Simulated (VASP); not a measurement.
Input of a VASP 6.6.1 run:

INCAR

```
SYSTEM = Ag5PS3Cl2
ALGO = Normal ; EDIFF = 1E-6
ENCUT = 400 ; GGA = PE
GGA_COMPAT = .FALSE. ; ISIF = 2
ISMEAR = 0 ; LASPH = .TRUE.
LCHARG = .FALSE. ; LREAL = .FALSE.
LWAVE = .FALSE. ; NBANDS = 57
NELM = 120 ; PREC = Accurate
SIGMA = 0.05
```

File KPOINTS:

```
k-points
0
G
  1 1 1
  0 0 0
```

File POSCAR:

```
Ag5PS3Cl2
1.0
   -7.5616300000     -0.0720230000      0.0149370000
   -0.0126170000     -0.0012130000      6.3652760000
    0.0478520000      5.6614480000      3.1815580000
Cl Ag S P
2 5 3 1
Direct
    0.4900380000      0.3081140000      0.6102790000
    0.4771710000      0.9573580000      0.3529040000
    0.7773190000      0.6839660000      0.4000200000
    0.2207740000      0.0554070000      0.6260800000
    0.2120360000      0.7083280000      0.3799990000
    0.7918370000      0.0773410000      0.6043900000
    0.5198820000      0.3732330000      0.0144070000
    0.9892140000      0.1178540000      0.2996330000
    0.8162060000      0.6682570000      0.9654800000
    0.2345940000      0.6394120000      0.0268950000
    0.9955830000      0.4512220000      0.0097270000
```

Potentials or basis: VASP PAW PBE potentials, release 64 (Cl, Ag, S, P).

Run with:

```sh
$ cat potpaw_PBE.64/Cl/POTCAR potpaw_PBE.64/Ag/POTCAR potpaw_PBE.64/S/POTCAR potpaw_PBE.64/P/POTCAR > POTCAR
$ mpirun -np 1 vasp_gam > vasp.out
```

Question: Predict the pressure.

Answer: -0.6 GPa.

Question: Estimate the largest force.

Answer: 6.333 eV/Å.

Stress tensor (GPa, compression positive):
```
 2.04 -0.18  3.04
-0.18 -3.25 -0.23
 3.04 -0.23 -0.73
```

Caveat: the k points lie up to 1.13 Å⁻¹ apart, too coarse for converged energies, forces and pressures.

Cost: the PBE single point behind this (11 atoms in its input) took 28 s of wall time on one MPI rank of Intel Xeon 8481C. The host was shared with other jobs, which can slow a run.
